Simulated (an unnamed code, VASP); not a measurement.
**Rh in VASP and in the unnamed code**

```
CELL_PARAMETERS angstrom
0.00000 1.91519 1.91519
1.91519 0.00000 1.91519
1.91519 1.91519 0.00000
ATOMIC_POSITIONS crystal
Rh 0.00000 0.00000 0.00000
```

Alike in both runs: functional PBE; k mesh 16 × 16 × 16; occupations gaussian, width 0.1 eV; no spin polarisation.

The unnamed code relaxed the structure, and its values are those at the end. VASP's run is a single point on that final structure, the one shown.

|  | VASP | unnamed code |
| --- | --- | --- |
| version | VASP 6.6.1 | unnamed code |
| potentials or method | VASP PAW PBE potentials, release 64 (Rh_pv) | scalar-relativistic, plane waves, PAW |
| plane-wave cutoff (eV) | 520 | 420 |
| valence electrons in the cell | 15 | 17 |

|  | VASP | unnamed code | unnamed code less VASP |
| --- | --- | --- | --- |
| gap on the k mesh at the Fermi level (eV) | none | none | - |
| pressure (GPa) | 0.0 | 0.0 | -0.03 |

A gap of «none» marks a metal or a gap that the smearing closes. VASP's potentials hold 15 valence electrons a cell and the unnamed code's 17, so a difference there can come from the potentials and not from the codes.

Run times:

- unnamed code: 3 s of wall time on 2 threads of an Arm Neoverse V2, started by `dft run input.yaml --threads 2 --pin off --max-ram 5120MiB --backend cpu --events-out ev --progress --plain --runs-dir out`.

Each time is that of a single run on a shared host, so it is rough. The unnamed code's time covers its whole relaxation, of 4 steps. The unnamed code was a development build. These times show the scale of the cost.
